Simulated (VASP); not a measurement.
# TaAl2 in VASP: further runs, part 2 of 3

VASP 6.6.1.

**3. Relaxation of cell and atoms, PBE**

This run uses another cell than the first one, of 14.05 Å³/atom, 0.782 times its volume.

INCAR reads:

```
SYSTEM = TaAl2
  PREC = Accurate
  ENCUT = 600
  EDIFF = 1E-7
  ISMEAR = 0
  SIGMA = 0.1
  LREAL = .False.
  LASPH = .True.
  NELM = 100
  ALGO = Normal
  ISIF = 3
  LWAVE = .False.
  LCHARG = .False.
  GGA = PE
  IBRION = 2
  NSW = 90
  EDIFFG = -0.04
```

KPOINTS reads:

```
regular mesh
0
Gamma
  6 6 4
  0 0 0
```

POSCAR reads:

```
TaAl2
1.0
    2.8075623600      0.0000000000      0.0000000000
    0.0000000000      2.8075623600      0.0000000000
    0.0000000000      0.0000000000      5.3490258200
Ta Al
1 2
Direct
    0.0000000000      0.0000000000      0.0000000000
    0.5000000000      0.5000000000      0.7286017500
    0.5000000000      0.5000000000      0.2713982500
```

Potentials or basis: VASP PAW PBE potentials, release 64 (Ta_pv, Al).

The run is started by

```sh
> cat potpaw_PBE.64/Ta_pv/POTCAR potpaw_PBE.64/Al/POTCAR > POTCAR
> mpirun -np 1 vasp_std > vasp.out
```

OUTCAR:

```text
SYSTEM = TaAl2
   PREC = Accurate
   ENCUT = 600
   EDIFF = 1E-7
   ISMEAR = 0
   LREAL = .False.
   LASPH = .True.
   NELM = 100
   ISIF = 3
   GGA = PE
   IBRION = 2
   NSW = 90
   EDIFFG = -0.04

 ion  position               nearest neighbor table
   1  0.000  0.000  0.000-   2 2.46   3 2.46   2 2.46   3 2.46   2 2.46   3 2.46   2 2.46   3 2.46

   2  0.500  0.500  0.729-   3 2.45   1 2.46   1 2.46   1 2.46   1 2.46   3 2.90
   3  0.500  0.500  0.271-   2 2.45   1 2.46   1 2.46   1 2.46   1 2.46   2 2.90

  LATTYP: Found a simple tetragonal cell.
 ALAT       =     2.8075623600
 C/A-ratio  =     1.9052206627

  Lattice vectors:

 A1 = (   2.8075623600,   0.0000000000,   0.0000000000)
 A2 = (   0.0000000000,   2.8075623600,   0.0000000000)
 A3 = (   0.0000000000,   0.0000000000,   5.3490258200)

Analysis of symmetry for initial positions (statically):
=====================================================================
 Subroutine PRICEL returns:
 Original cell was already a primitive cell.

 Routine SETGRP: Setting up the symmetry group for a
 simple tetragonal supercell.

 Subroutine GETGRP returns: Found 16 space group operations
 (whereof 16 operations were pure point group operations)
 out of a pool of 16 trial point group operations.

The static configuration has the point symmetry D_4h.

Analysis of symmetry for dynamics (positions and initial velocities):
[... 209 lines left out ...]
 k-point     1 :       0.0000    0.0000    0.0000
  band No.  band energies     occupation
      1     -32.7853      2.00000
      2     -32.7270      2.00000
      3     -32.7270      2.00000
      4      -4.5476      2.00000
      5      -1.9932      2.00000
      6      -1.3579      2.00000
      7       1.5053      2.00000
      8       2.5042      0.86548
      9       3.6235      0.00000
     10       3.6235      0.00000
     11       4.7292      0.00000
     12       6.9035      0.00000
[... 412 lines left out ...]
  FREE ENERGIE OF THE ION-ELECTRON SYSTEM (eV)
  ---------------------------------------------------
  free  energy   TOTEN  =       -19.0371123592 eV

  energy  without entropy=      -19.0206654458  energy(sigma->0) =      -19.02888890

[... ionic steps 4 to 11 ...]

--------------------------------------- Ionic step       12  -------------------------------------------

 number of electron      16.9999999 magnetization

------------------------ aborting loop because EDIFF is reached ----------------------------------------
[... 69 lines left out ...]
--------------------------------------- Ionic step       14  -------------------------------------------

 number of electron      16.9999999 magnetization

 Free energy of the ion-electron system (eV)
  ---------------------------------------------------
  ext. energy  EPLUGINS =         0.00000000
  ---------------------------------------------------
  free energy    TOTEN  =       -19.79985738 eV

  energy without entropy =      -19.79326163  energy(sigma->0) =      -19.79655951

 E-fermi :   6.2884     XC(G=0): -10.7405

 val. band max:        6.2851728121   @ k =   0.3333   0.3333   0.0000
 cond. band min:       6.3206994234   @ k =   0.5000   0.5000   0.2500
 fundamental gap:      0.0355266113
 Fermi energy:         6.2884161321

 k-point     1 :       0.0000    0.0000    0.0000
  band No.  band energies     occupation
      1     -27.8515      2.00000
      2     -27.2362      2.00000
      3     -27.2362      2.00000
      4      -3.2738      2.00000
      5      -0.1590      2.00000
      6       0.5426      2.00000
      7       4.1022      2.00000
      8       5.1043      2.00000
      9       9.0573      0.00000
     10       9.0573      0.00000
     11       9.7875      0.00000
     12      11.8718      0.00000
[... 375 lines left out ...]
  FREE ENERGIE OF THE ION-ELECTRON SYSTEM (eV)
  ---------------------------------------------------
  free  energy   TOTEN  =       -19.7998573842 eV

  energy  without entropy=      -19.7932616335  energy(sigma->0) =      -19.79655951

 reached required accuracy - stopping structural energy minimisation
```

OSZICAR:

```text
N       E                     dE             d eps       ncg     rms          rms(c)
DAV:   1     0.883519275437E+02    0.88352E+02   -0.90680E+03   720   0.141E+03
DAV:   2    -0.140807260257E+02   -0.10243E+03   -0.98588E+02   836   0.303E+02
DAV:   3    -0.168244093076E+02   -0.27437E+01   -0.25832E+01   900   0.434E+01
[... 150 lines left out ...]
DAV:   4    -0.197998568734E+02    0.70387E-04   -0.19880E-04   788   0.153E-01    0.232E-02
DAV:   5    -0.197998569479E+02   -0.74495E-07   -0.32777E-05   896   0.580E-02    0.125E-02
DAV:   6    -0.197998572417E+02   -0.29372E-06   -0.67035E-06   796   0.173E-02    0.207E-03
DAV:   7    -0.197998573746E+02   -0.13293E-06   -0.30637E-07   744   0.478E-03    0.616E-04
DAV:   8    -0.197998573842E+02   -0.96366E-08   -0.21667E-08   368   0.114E-03
  14 F= -.19799857E+02 E0= -.19796560E+02  d E =-.520189E-03
```

CONTCAR:

```text
TaAl2
   1.00000000000000
     2.8184968782090563   -0.0000000000000000    0.0000000000000000
     0.0000000000000000    2.8184968782090563    0.0000000000000000
    -0.0000000000000000   -0.0000000000000000    6.7846987848653137
  Ta              Al
     1     2
Direct
     0.0000000000000000    0.0000000000000000    0.0000000000000000
     0.5000000000000000    0.5000000000000000    0.6922084056077998
     0.5000000000000000    0.5000000000000000    0.3077915943922001

  0.00000000E+00  0.00000000E+00  0.00000000E+00
  0.00000000E+00  0.00000000E+00  0.00000000E+00
  0.00000000E+00  0.00000000E+00  0.00000000E+00
```

Run time: 3 min. Hardware: 1 thread of Intel Xeon Platinum 8259CL at 2.50GHz (Skylake/Cascade Lake), shared host; peak memory 0.19 GiB.

What came out:

```
Free energy                            : -19.7999 eV
Relaxed volume                         : 17.97 Å³/atom
Relaxed cell                           : a = 2.818 Å, b = 2.818 Å, c = 6.785 Å, α = 90.00°, β = 90.00°, γ = 90.00°
Space group after relaxing (to 0.05 Å) : P4/mmm (No. 123)
Energy gained by relaxing              : 1290.6 meV/atom
Ionic steps                            : 14
Pressure after relaxing                : 0.0 GPa
Largest force after relaxing           : 0.015 eV/Å
```

Forces in eV/Å, atoms in the order of the input:
```
Ta   0.000  0.000  0.000
Al   0.000  0.000 -0.015
Al   0.000  0.000  0.015
```

The path:
```
step  energy change (eV)  largest force (eV/Å)  pressure (GPa)  volume (Å³)
   1              0.0000                4.5747           67.82        42.16
   2              0.0085                1.1047          -20.13        89.64
   3             -3.1090                0.0784           -5.68        59.82
   4             -3.1315                0.0441           -3.54        58.57
   5             -3.1354                0.1167           -2.26        57.88
   6             -3.6517                0.7487           -4.46        57.49
   7             -3.7685                0.6727           -4.67        56.94
   8             -3.8182                0.6300            4.12        52.51
   9             -3.8315                0.6524            1.07        53.83
  10             -3.8695                0.1648            0.65        53.68
  11             -3.8712                0.0110            0.62        53.63
  12             -3.8712                0.0257            0.62        53.64
  13             -3.8712                0.0037           -0.60        54.17
  14             -3.8718                0.0148            0.01        53.90
```

Final structure:
```
Ta Al
1.0
     2.81850    0.00000    0.00000
     0.00000    2.81850    0.00000
     0.00000    0.00000    6.78470
Ta Al
1 2
Direct
  0.00000 0.00000 0.00000
  0.50000 0.50000 0.69221
  0.50000 0.50000 0.30779
```

Levels at points of the mesh, in eV from the Fermi level:
```tsv
k point	band 5	band 6	band 7	band 8	band 9	band 10	band 11	band 12
(0.00, 0.00, 0.00)	-6.45	-5.75	-2.19	-1.18	2.77	2.77	3.50	5.58
(0.50, 0.00, 0.00)	-4.89	-4.88	-1.83	-1.78	-0.79	1.66	2.07	3.07
(0.50, 0.50, 0.00)	-2.36	-2.36	-0.54	-0.54	-0.12	0.42	2.36	4.12
(0.00, 0.00, 0.50)	-8.53	-3.56	-2.18	-1.97	2.75	2.75	3.00	5.58
(0.50, 0.00, 0.50)	-4.36	-3.45	-3.45	-1.87	-1.19	2.07	3.36	3.74
(0.50, 0.50, 0.50)	-2.61	-2.61	-0.17	0.23	0.70	0.70	2.01	2.01
```

Caveat: the k points lie up to 0.37 Å⁻¹ apart in the final cell; the volume moved by over 15 % at a fixed basis, so the end points are rough; spin-orbit coupling is left out, which moves the levels of the heavy elements.

**4. Single point, PBE**

INCAR reads:

```
PREC     = Accurate       # precision mode
ENCUT    = 520            # plane-wave cutoff, eV
EDIFF    = 1E-6           # SCF threshold, eV
ISMEAR   = 0              # smearing method
SIGMA    = 0.1            # smearing width, eV
LREAL    = F              # projectors in reciprocal space
LASPH    = T              # aspherical terms in the spheres
NELM     = 100            # most SCF steps
ALGO     = Fast           # electronic algorithm
ISIF     = 2              # what is computed and relaxed
LWAVE    = F              # write WAVECAR
LCHARG   = F              # write CHGCAR
GGA      = PE             # functional
NBANDS   = 16             # bands
```

KPOINTS reads:

```
Automatic mesh
0
Gamma
  16 16 8
```

POSCAR reads:

```
TaAl2
1.0
    2.8278210859      0.0000000000      0.0000000000
    0.0000000000      2.8278210859      0.0000000000
    0.0000000000      0.0000000000      6.7498275190
Ta Al
1 2
Direct
    0.0000000000      0.0000000000      0.0000000000
    0.5000000000      0.5000000000      0.6935861565
    0.5000000000      0.5000000000      0.3064138435
```

Potentials or basis: VASP PAW PBE potentials, release 64 (Ta_pv, Al).

The run is started by

```sh
> cat potpaw_PBE.64/Ta_pv/POTCAR potpaw_PBE.64/Al/POTCAR > POTCAR
> mpirun -np 1 vasp_std > vasp.out
```

OUTCAR:

```text
PREC = Accurate
   ENCUT = 520
   EDIFF = 1E-6
   ISMEAR = 0
   LREAL = F
   LASPH = T
   NELM = 100
   ISIF = 2
   GGA = PE

 ion  position               nearest neighbor table
   1  0.000  0.000  0.000-   2 2.88   3 2.88   2 2.88   3 2.88   2 2.88   3 2.88   2 2.88   3 2.88

   2  0.500  0.500  0.694-   3 2.61   1 2.88   1 2.88   1 2.88   1 2.88
   3  0.500  0.500  0.306-   2 2.61   1 2.88   1 2.88   1 2.88   1 2.88

  LATTYP: Found a simple tetragonal cell.
 ALAT       =     2.8278210859
 C/A-ratio  =     2.3869358471

  Lattice vectors:

 A1 = (   2.8278210859,   0.0000000000,   0.0000000000)
 A2 = (   0.0000000000,   2.8278210859,   0.0000000000)
 A3 = (   0.0000000000,   0.0000000000,   6.7498275190)

Analysis of symmetry for initial positions (statically):
=====================================================================
 Subroutine PRICEL returns:
 Original cell was already a primitive cell.

 Routine SETGRP: Setting up the symmetry group for a
 simple tetragonal supercell.

 Subroutine GETGRP returns: Found 16 space group operations
 (whereof 16 operations were pure point group operations)
 out of a pool of 16 trial point group operations.

The static configuration has the point symmetry D_4h.

Analysis of symmetry for dynamics (positions and initial velocities):
=====================================================================
 Subroutine PRICEL returns:
 Original cell was already a primitive cell.

 Routine SETGRP: Setting up the symmetry group for a
 simple tetragonal supercell.

 Subroutine GETGRP returns: Found 16 space group operations
 (whereof 16 operations were pure point group operations)
 out of a pool of 16 trial point group operations.

The dynamic configuration has the point symmetry D_4h.

 Subroutine INISYM returns: Found 16 space group operations
 (whereof 16 operations are pure point group operations),
 and found     1 'primitive' translations

----------------------------------------------------------------------------------------

                                     Primitive cell

  volume of cell :      53.9755

  direct lattice vectors                    reciprocal lattice vectors
     2.827821086  0.000000000  0.000000000     0.353629162  0.000000000  0.000000000
     0.000000000  2.827821086  0.000000000     0.000000000  0.353629162  0.000000000
     0.000000000  0.000000000  6.749827519     0.000000000  0.000000000  0.148151934

  length of vectors
     2.827821086  2.827821086  6.749827519     0.353629162  0.353629162  0.148151934

  position of ions in fractional coordinates (direct lattice)
     0.000000000  0.000000000  0.000000000
     0.500000000  0.500000000  0.693586156
     0.500000000  0.500000000  0.306413844

  ion indices of the primitive-cell ions
   primitive index   ion index
                 1           1
                 2           2
                 3           3

----------------------------------------------------------------------------------------

 KPOINTS: Automatic mesh

Automatic generation of k-mesh.
 Grid dimensions read from file:
 generate k-points for:   16   16    8

 Generating k-lattice:

  Cartesian coordinates                     Fractional coordinates (reciprocal lattice)
     0.022101823  0.000000000  0.000000000     0.062500000  0.000000000  0.000000000
     0.000000000  0.022101823  0.000000000     0.000000000  0.062500000  0.000000000
     0.000000000  0.000000000  0.018518992     0.000000000  0.000000000  0.125000000

  Length of vectors
     0.022101823  0.022101823  0.018518992

  Shift w.r.t. Gamma in fractional coordinates (k-lattice)
     0.000000000  0.000000000  0.000000000

 Subroutine IBZKPT returns following result:
 ===========================================

 Found    225 irreducible k-points:

 Following reciprocal coordinates:
            Coordinates               Weight
  0.000000  0.000000  0.000000      1.000000
  0.062500  0.000000  0.000000      4.000000
  0.125000  0.000000  0.000000      4.000000
  0.187500  0.000000  0.000000      4.000000
  0.250000  0.000000  0.000000      4.000000
  0.312500  0.000000  0.000000      4.000000
[... 16 lines left out ...]
  0.437500  0.125000  0.000000      8.000000
  0.500000  0.125000  0.000000      4.000000
 [... further k-points ...]
   k-points           NKPTS =    225   k-points in BZ     NKDIM =    225   number of bands    NBANDS=     16
   number of dos      NEDOS =    301   number of ions     NIONS =      3
   total plane-waves  NPLWV =  28800
   dimension x,y,z NGX =    24 NGY =   24 NGZ =   50
   dimension x,y,z NGXF=    48 NGYF=   48 NGZF=  100
   ions per type =               1   2
   NGX,Y,Z   is equivalent  to a cutoff of  14.11, 14.11, 12.31 a.u.
   NGXF,Y,Z  is equivalent  to a cutoff of  28.22, 28.22, 24.63 a.u.
 SYSTEM =  unknown system
   PREC   = accura    normal or accurate (medium, high low for compatibility)
   ISTART =      0    job   : 0-new  1-cont  2-samecut
   ICHARG =      2    charge: 1-file 2-atom 10-const
   ISPIN  =      1    spin polarized calculation?
   LNONCOLLINEAR =      F non collinear calculations
   LSORBIT =      F    spin-orbit coupling
   LASPH  =      T    aspherical Exc in radial PAW
   ENCUT  =  520.0 eV  38.22 Ry    6.18 a.u.   5.26  5.26 12.55*2*pi/ulx,y,z
   NELM   =    100;   NELMIN=  2; NELMDL= -5     # of ELM steps
   EDIFF  = 0.1E-05   stopping-criterion for ELM
   LREAL  =      F    real-space projection
   EDIFFG = 0.1E-04   stopping-criterion for IOM
   NSW    =      0    number of steps for IOM
   IBRION =     -1    ionic relax: 0-MD 1-quasi-New 2-CG
   NFREE  =      0    steps in history (QN), initial steepest desc. (CG)
   ISIF   =      2    stress and relaxation
   ISYM   =      2    0-nonsym 1-usesym 2-fastsym
   POTIM  = 0.5000    time-step for ionic-motion
   TEBEG  =    0.0;   TEEND  =   0.0 temperature during run
   PSTRESS=    0.0 pullay stress
   NELECT =      17.0000    total number of electrons
   NUPDOWN=      -1.0000    fix difference up-down
   EMIN   =  10.00;   EMAX   =-10.00  energy-range for DOS
   EFERMI =   0.00;   METHOD = LEGACY
   ISMEAR =     0;   SIGMA  =   0.10  broadening in eV -4-tet -1-fermi 0-gaus
   EFERMI_NEDOS =   21; number of points for ismear=-14 and -15
   IALGO  =     68    algorithm
   IMIX   =      4    mixing-type and parameters
     AMIX     =   0.40;   BMIX     =  1.00
     AMIX_MAG =   1.60;   BMIX_MAG =  1.00
  volume/ion in A,a.u.               =      17.99       121.41
  Fermi-wavevector in a.u.,A,eV,Ry     =   1.113847  2.104866 16.880145  1.240656
  Thomas-Fermi vector in A             =   2.250436
   LORBIT       =      0    0 simple, 1 ext, 2 COOP (PROOUT), +10 PAW based schemes
   GGA     = PE    functional components
   LHFCALC =     F    Hartree Fock is set to
   AEXX    =    0.0000 exact exchange contribution
   IVDW    =     0    specifies the selected vdW correction
   LEPSILON=     F    determine dielectric tensor
   LRPA    =     F    only Hartree local field effects (RPA)
 non-spin polarized calculation
 RMM-DIIS sequential band-by-band and
 Gauss-broadening in eV      SIGMA  =   0.10
  energy-cutoff  :      520.00
  volume of cell :       53.98
 maximum number of plane-waves:      1481
 NGX is ok and might be reduce to    24
   NGX = 11   NGY = 11   NGZ = 25

 number of electron      17.0000001 magnetization

 Free energy of the ion-electron system (eV)
  ---------------------------------------------------
  ext. energy  EPLUGINS =         0.00000000
  ---------------------------------------------------
  free energy    TOTEN  =       -19.76852921 eV

  energy without entropy =      -19.76246067  energy(sigma->0) =      -19.76549494

 E-fermi :   6.3630     XC(G=0): -10.7306

 val. band max:        6.3541693022   @ k =   0.2500   0.0625   0.2500
 cond. band min:       6.3700045680   @ k =   0.3125   0.2500   0.2500
 fundamental gap:      0.0158352658
 Fermi energy:         6.3630240252

 k-point     1 :       0.0000    0.0000    0.0000
  band No.  band energies     occupation
      1     -27.8709      2.00000
      2     -27.2945      2.00000
      3     -27.2945      2.00000
      4      -3.2753      2.00000
      5      -0.1130      2.00000
      6       0.5438      2.00000
[... 433 lines left out ...]
      3     -27.3454      2.00000
      4       1.5522      2.00000
      5       1.6345      2.00000
      6       1.7500      2.00000
[... 8 lines left out ...]
     15      14.4994      0.00000
     16      15.2997      0.00000

 [... further k-points ...]

------------------------ aborting loop because EDIFF is reached ----------------------------------------

  FORCE on cell =-STRESS in cart. coord.  units (eV):
  Direction    XX          YY          ZZ          XY          YZ          ZX
  --------------------------------------------------------------------------------------
  -------------------------------------------------------------------------------------
  Total        0.0022264      0.0022264      0.0071860      0.0000000      0.0000000      0.0000000
  in kB        0.0660880      0.0660880      0.2133060      0.0000000      0.0000000      0.0000000
  external PRESSURE =       0.1151607 kB  Pullay stress =       0.0000000 kB

 VOLUME and BASIS-vectors are now :
 -----------------------------------------------------------------------------
  energy-cutoff  :      520.00
  volume of cell :       53.98
      direct lattice vectors                 reciprocal lattice vectors
     2.827821086  0.000000000  0.000000000     0.353629162  0.000000000  0.000000000
     0.000000000  2.827821086  0.000000000     0.000000000  0.353629162  0.000000000
     0.000000000  0.000000000  6.749827519     0.000000000  0.000000000  0.148151934

 POSITION                                       TOTAL-FORCE (eV/Angst)
 -----------------------------------------------------------------------------------
      0.00000      0.00000      0.00000        -0.000000      0.000000      0.000000
      1.41391      1.41391      4.68159         0.000000      0.000000      0.000047
      1.41391      1.41391      2.06824        -0.000000      0.000000     -0.000047
 -----------------------------------------------------------------------------------
    total drift:                                0.000000      0.000000      0.000000

  FREE ENERGIE OF THE ION-ELECTRON SYSTEM (eV)
  ---------------------------------------------------
  free  energy   TOTEN  =       -19.7685292094 eV

  energy  without entropy=      -19.7624606683  energy(sigma->0) =      -19.76549494
```

It took 2.4 min on 1 thread of Intel Xeon Platinum 8259CL at 2.50GHz (Skylake/Cascade Lake), shared host; peak memory 0.32 GiB.

What came out:

- Free energy: -19.7685 eV
- Pressure: 0.0 GPa

Caveat: spin-orbit coupling is left out, which moves the levels of the heavy elements.

[end of part 2 of 3]
